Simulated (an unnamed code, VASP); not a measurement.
## One calculation of MgO, two programs

The input POSCAR:

```
MgO
1.0
    2.1021675162      2.1021675162      0.0000000000
   -2.1021675162      2.1021675162      0.0000000000
    0.0000000000      2.1021675162      2.1021675162
Mg O
1 1
Direct
    0.0000000000      0.0000000000      0.0000000000
    0.5000000000      0.5000000000      0.0000000000
```

INCAR.step1

```
PREC = Accurate ; ENCUT = 920
ISMEAR = 0 ; SIGMA = 0.01
LREAL = False ; LASPH = True
NELM = 120 ; NBANDS = 15
GGA = PE ; ALGO = Normal
EDIFF = 1E-5 ; LWAVE = True
LCHARG = False ; GGA_COMPAT = False
```

File INCAR.step2:

```
PREC = Accurate ; ENCUT = 920
EDIFF = 1E-6 ; ISMEAR = 0
SIGMA = 0.01 ; LREAL = False
LASPH = True ; NELM = 120
ALGO = Normal ; ISIF = 2
LWAVE = False ; LCHARG = True
METAGGA = R2SCAN ; LMIXTAU = True
LELF = True ; LVHAR = True
NBANDS = 15 ; ISTART = 1
GGA_COMPAT = False
```

File KPOINTS:

```
regular mesh
0
Gamma
  10 10 10
```

Input for the unnamed code:

```yaml
crystal:
  lattice:
    - [2.10216751621, 2.10216751621, 0.0]
    - [-2.10216751621, 2.10216751621, 0.0]
    - [0.0, 2.10216751621, 2.10216751621]
  atoms:
    - { symbol: Mg, position: [0.0, 0.0, 0.0] }
    - { symbol: O, position: [0.5, 0.5, 0.0] }
kpoints:
  mp_grid: { grid: [10, 10, 10] }
scf:
  occupations: { method: fixed }
  convergence: { dr2_threshold: 1.0e-10 }
hamiltonian:
  xc: r2scan
  pseudopotentials: { kind: paw }
output:
  forces: true
  stress: true
  eigenstates:
    kpoints:
      - [0.0, 0.0, 0.0]
      - [-0.5, -0.5, -0.5]
      - [-0.5, 0.5, 0.0]
      - [0.0, 0.0, -0.5]
      - [0.0, -0.5, -0.5]
      - [0.0, 0.5, 0.0]
      - [-0.5, 0.0, 0.0]
      - [-0.5, 0.0, -0.5]
  eigenvalues: true
```

Change from the starting cell: unstrained.

Alike in both runs: task single point; functional r2SCAN; k mesh 10 × 10 × 10; no spin polarisation.

|  | VASP | unnamed code |
| --- | --- | --- |
| version | VASP 6.6.1 | unnamed code |
| potentials or method | VASP PAW PBE potentials, release 64 (Mg_sv, O) | PAW with the unnamed code's default frozen-core files, scalar-relativistic |
| plane-wave cutoff (eV) | 920 | 500 |
| occupations | gaussian, width 0.01 eV | fixed |
| valence electrons in the cell | 16 | 16 |

The unnamed code gave:

| Property | Result |
| --- | --- |
| gap on the k mesh at the Fermi level (eV) | 5.68 |
| pressure (GPa) | 0.0 |

Question: Which values does VASP return?

Answer: gap on the k mesh at the Fermi level (eV): 5.70; pressure (GPa): 0.5.

VASP's potentials were made for PBE, not for r2SCAN.

Run times:

- unnamed code: 2.5 s of wall time on 1 thread of an Arm Neoverse V2, started by `dft run input.yaml --threads 1 --pin off --max-ram 3072MiB --backend cpu --events-out ev --progress --plain --runs-dir out`.

Each run was timed once on a host shared with other jobs, which can slow it. A run may also have computed things that aren't shown. The unnamed code was a development build. These times show the scale of the cost.
